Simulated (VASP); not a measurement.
# SnW (Fm-3m) in VASP: notebook, part 2 of 2

VASP 6.6.1.

### Step 3. Single point, PBEsol

This run uses another cell than the first one, of 20.29 Å³/atom.

The input, INCAR:

```
SYSTEM = SnW
PREC     = Accurate       ! precision mode
ENCUT    = 500            ! plane-wave cutoff, eV
EDIFF    = 1E-6           ! SCF threshold, eV
ISMEAR   = 0              ! smearing method
SIGMA    = 0.05           ! smearing width, eV
LREAL    = .False.        ! projectors in reciprocal space
LASPH    = .True.         ! aspherical terms in the spheres
NELM     = 120            ! most SCF steps
ALGO     = Normal         ! electronic algorithm
ISIF     = 2              ! what is computed and relaxed
LWAVE    = .False.        ! write WAVECAR
LCHARG   = .False.        ! write CHGCAR
GGA      = PS             ! functional
NBANDS   = 21             ! bands
GGA_COMPAT= .False.
```

The input, KPOINTS:

```
regular mesh
0
Gamma
  13 13 13
  0 0 0
```

The input, POSCAR:

```
SnW
1.0
    0.0000000000      2.7274559281      2.7274559281
    2.7274559281      0.0000000000      2.7274559281
    2.7274559281      2.7274559281      0.0000000000
W Sn
1 1
Direct
    0.0000000000      0.0000000000      0.0000000000
    0.5000000000      0.5000000000      0.5000000000
```

Potentials or basis: VASP PAW PBE potentials, release 64 (W_sv, Sn_d).

On the command line:

```bash
$ cat potpaw_PBE.64/W_sv/POTCAR potpaw_PBE.64/Sn_d/POTCAR > POTCAR
$ mpirun -np 1 vasp_std > vasp.out
```

OUTCAR:

```text
SYSTEM = SnW
   PREC = Accurate
   ENCUT = 500
   EDIFF = 1E-6
   ISMEAR = 0
   LREAL = .False.
   LASPH = .True.
   NELM = 120
   ISIF = 2
   GGA = PS

 ion  position               nearest neighbor table
   1  0.000  0.000  0.000-   2 2.73   2 2.73   2 2.73   2 2.73   2 2.73   2 2.73
   2  0.500  0.500  0.500-   1 2.73   1 2.73   1 2.73   1 2.73   1 2.73   1 2.73

  LATTYP: Found a face centered cubic cell.
 ALAT       =     5.4549118562

  Lattice vectors:

 A1 = (   0.0000000000,   2.7274559281,   2.7274559281)
 A2 = (   2.7274559281,   0.0000000000,   2.7274559281)
 A3 = (   2.7274559281,   2.7274559281,   0.0000000000)

Analysis of symmetry for initial positions (statically):
=====================================================================
 Subroutine PRICEL returns:
 Original cell was already a primitive cell.

 Routine SETGRP: Setting up the symmetry group for a
 face centered cubic supercell.

 Subroutine GETGRP returns: Found 48 space group operations
 (whereof 48 operations were pure point group operations)
 out of a pool of 48 trial point group operations.

The static configuration has the point symmetry O_h .

Analysis of symmetry for dynamics (positions and initial velocities):
[... 158 lines left out ...]

 E-fermi :   9.7262     XC(G=0): -12.0715

 val. band max:        9.7195369450   @ k =  -0.3846   0.0769   0.0000
 cond. band min:       9.7435353552   @ k =   0.3846   0.0000   0.0000
 fundamental gap:      0.0239984102
 Fermi energy:         9.7261624878

 k-point     1 :       0.0000    0.0000    0.0000
  band No.  band energies     occupation
      1     -64.5262      2.00000
      2     -28.7388      2.00000
      3     -28.7388      2.00000
      4     -28.7388      2.00000
      5     -11.4118      2.00000
      6     -11.4118      2.00000
[... 565 lines left out ...]
     20      19.1964      0.00000
     21      20.2160      0.00000

 [... further k-points ...]

------------------------ aborting loop because EDIFF is reached ----------------------------------------

  FORCE on cell =-STRESS in cart. coord.  units (eV):
  Direction    XX          YY          ZZ          XY          YZ          ZX
  --------------------------------------------------------------------------------------
  -------------------------------------------------------------------------------------
  Total        0.4065744      0.4065744      0.4065744      0.0000000      0.0000000     -0.0000000
  in kB       16.0526738     16.0526738     16.0526738      0.0000000      0.0000000     -0.0000000
  external PRESSURE =      16.0526738 kB  Pullay stress =       0.0000000 kB

 VOLUME and BASIS-vectors are now :
 -----------------------------------------------------------------------------
  energy-cutoff  :      500.00
  volume of cell :       40.58
      direct lattice vectors                 reciprocal lattice vectors
     0.000000000  2.727455928  2.727455928    -0.183321019  0.183321019  0.183321019
     2.727455928  0.000000000  2.727455928     0.183321019 -0.183321019  0.183321019
     2.727455928  2.727455928  0.000000000     0.183321019  0.183321019 -0.183321019

 POSITION                                       TOTAL-FORCE (eV/Angst)
 -----------------------------------------------------------------------------------
      0.00000      0.00000      0.00000         0.000000      0.000000     -0.000000
      2.72746      2.72746      2.72746         0.000000      0.000000      0.000000
 -----------------------------------------------------------------------------------
    total drift:                                0.000000      0.000000      0.000000

  FREE ENERGIE OF THE ION-ELECTRON SYSTEM (eV)
  ---------------------------------------------------
  free  energy   TOTEN  =       -15.2364175582 eV

  energy  without entropy=      -15.2328490309  energy(sigma->0) =      -15.23463329
```

OSZICAR:

```text
N       E                     dE             d eps       ncg     rms          rms(c)
DAV:   1     0.233029624772E+03    0.23303E+03   -0.14206E+04  3652   0.191E+03
DAV:   2     0.705015435704E+00   -0.23232E+03   -0.22610E+03  3606   0.467E+02
DAV:   3    -0.156881644927E+02   -0.16393E+02   -0.16010E+02  4158   0.111E+02
DAV:   4    -0.160707815473E+02   -0.38262E+00   -0.38214E+00  3843   0.175E+01
DAV:   5    -0.160801849218E+02   -0.94034E-02   -0.94029E-02  4482   0.303E+00    0.147E+01
DAV:   6    -0.152810379702E+02    0.79915E+00   -0.21697E+00  3913   0.102E+01    0.372E+00
DAV:   7    -0.152479367300E+02    0.33101E-01   -0.81048E-02  4447   0.377E+00    0.227E+00
DAV:   8    -0.152370426702E+02    0.10894E-01   -0.20277E-02  4414   0.175E+00    0.142E-01
DAV:   9    -0.152364436326E+02    0.59904E-03   -0.21222E-03  4199   0.649E-01    0.829E-02
DAV:  10    -0.152364187000E+02    0.24933E-04   -0.77634E-05  4539   0.975E-02    0.139E-02
DAV:  11    -0.152364175215E+02    0.11784E-05   -0.64768E-06  4118   0.278E-02    0.627E-03
DAV:  12    -0.152364175582E+02   -0.36633E-07   -0.16367E-06  3026   0.120E-02
   1 F= -.15236418E+02 E0= -.15234633E+02  d E =-.356853E-02
```

stdout:

```text
POSCAR found type information on POSCAR W Sn
 POSCAR found :  2 types and       2 ions
 scaLAPACK will be used
 -----------------------------------------------------------------------------
|                                                                             |
|                                                                             |
|     You enforced a specific xc type in the INCAR file but a different       |
|     I HOPE YOU KNOW WHAT YOU ARE DOING!                                     |
|                                                                             |
 -----------------------------------------------------------------------------

 LDA part: xc-table for (Slater+PW92), standard interpolation
 POSCAR, INCAR and KPOINTS ok, starting setup
 FFT: planning ... GRIDC
 FFT: planning ... GRID_SOFT
 FFT: planning ... GRID
 WAVECAR not read
 entering main loop
```

It took 71 s on 1 thread of Intel Xeon 8481C, shared host; peak memory 0.2 GiB.

Results:

| Property | Result |
| --- | --- |
| Free energy | -15.2364 eV |
| Pressure | 1.6 GPa |
| Band gap on the k mesh | zero (bands 14 and 15 overlap by 1.20 eV) |

Levels at points of the mesh, in eV from the Fermi level:
```tsv
k point	band 12	band 13	band 14	band 15	band 16	band 17
(0.00, 0.00, 0.00)	-1.23	-1.23	-0.49	-0.49	3.20	3.20
```

Caveat: the PAW data sets were made with another functional, which shifts forces and pressure a little; spin-orbit coupling is left out, which moves the levels of the heavy elements.

The gap in the log of VASP goes by the Fermi energy; the results here count the filled bands.